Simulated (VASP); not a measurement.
Wanted: the native input for a VASP 6.6.1 run.

- Task: single point
- Functional: r2SCAN
- Potentials or basis: VASP PAW PBE potentials, release 64 (Mn_pv, S)
- Cutoff: 550 eV
- k mesh: 6 × 6 × 6
- Occupations: gaussian, width 0.05 eV
- Spin: collinear spin, ferromagnetic start
- Starting moments: [1.04, -0.01] μB
- Dipole correction: no
- Further INCAR settings: ALGO = Normal; EDIFF = 1e-06; NBANDS = 20

Crystal: MnS.

```
Mn S
1.0
     0.00000    2.61225    2.61225
     2.61225    0.00000    2.61225
     2.61225    2.61225    0.00000
Mn S
1 1
Cartesian
  0.0000 0.0000 0.0000
  2.6122 2.6122 2.6122
```

The input as run:

POSCAR

```
MnS
1.0
    0.0000000000      2.6122498900      2.6122498900
    2.6122498900      0.0000000000      2.6122498900
    2.6122498900      2.6122498900      0.0000000000
Mn S
1 1
Direct
    0.0000000000      0.0000000000      0.0000000000
    0.5000000000      0.5000000000      0.5000000000
```

INCAR.step1

```
SYSTEM = MnS
ALGO = Normal
EDIFF = 1E-5
ENCUT = 550
GGA = PE
GGA_COMPAT = .False.
ISMEAR = 0
ISPIN = 2
LASPH = .True.
LCHARG = .False.
LMAXMIX = 4
LREAL = .False.
LWAVE = .True.
MAGMOM = 1.04 -0.01
NBANDS = 20
NELM = 200
PREC = Accurate
SIGMA = 0.05
```

INCAR.step2

```
SYSTEM = MnS
ALGO = Normal
EDIFF = 1E-6
ENCUT = 550
GGA_COMPAT = .False.
ISIF = 2
ISMEAR = 0
ISPIN = 2
ISTART = 1
LASPH = .True.
LCHARG = .True.
LELF = .True.
LMAXMIX = 4
LMIXTAU = .True.
LORBIT = 11
LREAL = .False.
LVHAR = .True.
LWAVE = .False.
MAGMOM = 1.04 -0.01
METAGGA = R2SCAN
NBANDS = 20
NELM = 200
PREC = Accurate
SIGMA = 0.05
```

KPOINTS

```
k-points
0
Gamma
  6 6 6
  0 0 0
```

Potentials or basis: VASP PAW PBE potentials, release 64 (Mn_pv, S).

Run with:

```bash
$ cat potpaw_PBE.64/Mn_pv/POTCAR potpaw_PBE.64/S/POTCAR > POTCAR
$ cp INCAR.step1 INCAR
$ mpirun -np 1 vasp_std > vasp.out
$ cp INCAR.step2 INCAR
$ mpirun -np 1 vasp_std > vasp.out
```

It gave:

```
Pressure                                              : -0.4 GPa
Band gap on the k mesh                                : zero (filled and empty bands overlap)
Net moment                                            : 4.97 μB per cell
Site moments                                          : Mn +4.50; S +0.14 μB
Valence electrons inside the program's atomic spheres : Mn 11.27; S 3.79
```

Caveat: the PAW data sets were made with another functional, which shifts forces and pressure a little; a cell with one magnetic atom can't hold antiferromagnetic order, which such compounds often take; semilocal functionals often make such compounds metallic where correlation or magnetic order opens a gap, which also shifts bond lengths.

Wall time 65 s on 1 thread of Intel Xeon 8481C, with other jobs on the host, peak memory 0.19 GiB.
